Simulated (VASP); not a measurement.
Crystal: NiCl3.

```
Cl Ni
1.0
     3.12068    5.40518    0.00000
    -3.12068    5.40518    0.00000
     0.00000    0.00000    5.63230
Cl Ni
6 2
Direct
  0.31000 0.69000 0.25000
  0.31000 0.00000 0.75000
  0.00000 0.31000 0.25000
  0.69000 0.31000 0.75000
  0.69000 0.00000 0.25000
  0.00000 0.69000 0.75000
  0.00000 0.00000 0.00000
  0.00000 0.00000 0.50000
```

* Program: VASP 6.6.1
* Task: relaxation of cell and atoms
* Functional: LDA
* Potentials or basis: VASP PAW LDA potentials, release 64 (Cl, Ni)
* Cutoff: 600 eV
* k mesh: 4 × 4 × 3
* Occupations: fermi-dirac, width 0.1 eV
* Spin: no spin polarisation

At the start: pressure -9.4 GPa; volume 23.75 Å³/atom.

How do energy, volume and symmetry change on relaxing?

Over 15 steps the energy falls by 165.8 meV/atom and the volume is 19.11 Å³/atom (-19.5 %); space group P6_3/mcm (No. 193, to 0.1 Å) before and after.

The path:
| step | energy change (eV) | largest force (eV/Å) | pressure (GPa) | volume (Å³) |
| --- | --- | --- | --- | --- |
| 1 | 0.0000 | 1.6637 | -9.38 | 190.01 |
| 2 | -1.0321 | 1.1338 | 6.24 | 154.27 |
| 3 | -1.2604 | 0.0489 | -0.27 | 163.44 |
| 4 | -1.2604 | 0.1011 | 0.01 | 162.93 |
| 5 | -1.2788 | 0.1093 | -0.02 | 162.33 |
| 6 | -1.2997 | 0.1330 | -0.21 | 160.92 |
| 7 | -1.3006 | 0.1384 | -0.19 | 160.55 |
| 8 | -1.3092 | 0.0612 | -0.55 | 159.47 |
| 9 | -1.3161 | 0.1360 | -1.20 | 156.61 |
| 10 | -1.3183 | 0.1289 | -1.06 | 155.96 |
| 11 | -1.3229 | 0.1079 | -0.69 | 154.02 |
| 12 | -1.3212 | 0.0641 | 0.11 | 150.20 |
| 13 | -1.3240 | 0.0908 | -0.40 | 152.61 |
| 14 | -1.3249 | 0.0671 | -0.27 | 152.68 |
| 15 | -1.3261 | 0.0046 | 0.04 | 152.89 |

Final structure:
```
Cl Ni
1.0
     2.84030    4.91954    0.00000
    -2.84030    4.91954    0.00000
     0.00000    0.00000    5.47100
Cl Ni
6 2
Direct
  0.31134 0.68866 0.25000
  0.31134 0.00000 0.75000
  0.00000 0.31134 0.25000
  0.68866 0.31134 0.75000
  0.68866 0.00000 0.25000
  0.00000 0.68866 0.75000
  0.00000 0.00000 0.00000
  0.00000 0.00000 0.50000
```

Caveat: the k points lie up to 0.38 Å⁻¹ apart in the final cell; the volume moved by over 15 % at a fixed basis, so the end points are rough; the run has no spin polarisation.

The LDA cell relaxation behind this (8 atoms in its input) took 21 min of wall time on one MPI rank of Intel Xeon Platinum 8175M (Skylake/Cascade Lake). The command was `mpirun -np 1 vasp_std > vasp.out`. The host was shared, so the time is rough.
